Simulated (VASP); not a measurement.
Write the native input for VASP 6.6.1 that does the following.

| Property | Result |
| --- | --- |
| Task | single point |
| Functional | PBE |
| Dispersion | D3(BJ) |
| Potentials or basis | VASP PAW PBE potentials, release 64 (Mg, Li_sv) |
| Cutoff | 520 eV |
| k mesh | 5 × 5 × 1 |
| Occupations | gaussian, width 0.1 eV |
| Spin | no spin polarisation |
| Dipole correction | no |
| Further INCAR settings | ALGO = Normal; EDIFF = 1e-07; NBANDS = 26 |

The structure of LiMg12 lies in POSCAR:

```
LiMg12
1.0
    6.4200000000      0.0000000000      0.0000000000
    3.2100000000      5.5598830000      0.0000000000
    0.0000000000      0.0000000000     17.2130400000
Mg Li
12 1
Direct
    0.0000000000      0.0000000000      0.0580955000
    0.5000000000      0.0000000000      0.0580955000
    0.0000000000      0.5000000000      0.0580955000
    0.5000000000      0.5000000000      0.0580955000
   -0.1679875733      0.3323435940      0.2099049800
    0.3329237800      0.3328845807      0.2075327455
   -0.1646025014      0.8360438004      0.2078917026
    0.3323693939      0.8322044778      0.2101053706
    0.0044273129      0.0045946091      0.3662384531
    0.5068097786     -0.0057828576      0.3541211585
   -0.0062956843      0.5073146654      0.3534065423
    0.4956384378      0.4957055758      0.3662651340
    0.2411131794      0.2474821427      0.4902782103
```

The input as run:

INCAR

```
SYSTEM = LiMg12
PREC = Accurate
ENCUT = 520
EDIFF = 1E-7
ISMEAR = 0
SIGMA = 0.1
LREAL = .FALSE.
LASPH = .TRUE.
NELM = 60
ALGO = Normal
ISIF = 2
LWAVE = .FALSE.
LCHARG = .TRUE.
GGA = PE
IVDW = 12
LELF = .TRUE.
LVHAR = .TRUE.
NBANDS = 26
```

KPOINTS

```
Automatic mesh
0
G
  5 5 1
  0 0 0
```

Potentials or basis: VASP PAW PBE potentials, release 64 (Mg, Li_sv).

Command:

```sh
$ cat potpaw_PBE.64/Mg/POTCAR potpaw_PBE.64/Li_sv/POTCAR > POTCAR
$ mpirun -np 1 vasp_std > vasp.out
```

Results of the run:

The largest force is 0.050 eV/Å and the band gap on the k mesh is zero (an odd number of electrons rules out a gap without spin polarisation). The dispersion energy per atom is -0.198 eV.

Caveat: there is no dipole correction, which matters where the two faces differ.

It took 10 min on 1 thread of Intel(R) Xeon(R) Platinum 8259CL CPU @ 2.50GHz (Skylake/Cascade Lake), on a shared host, peak memory 0.66 GiB.
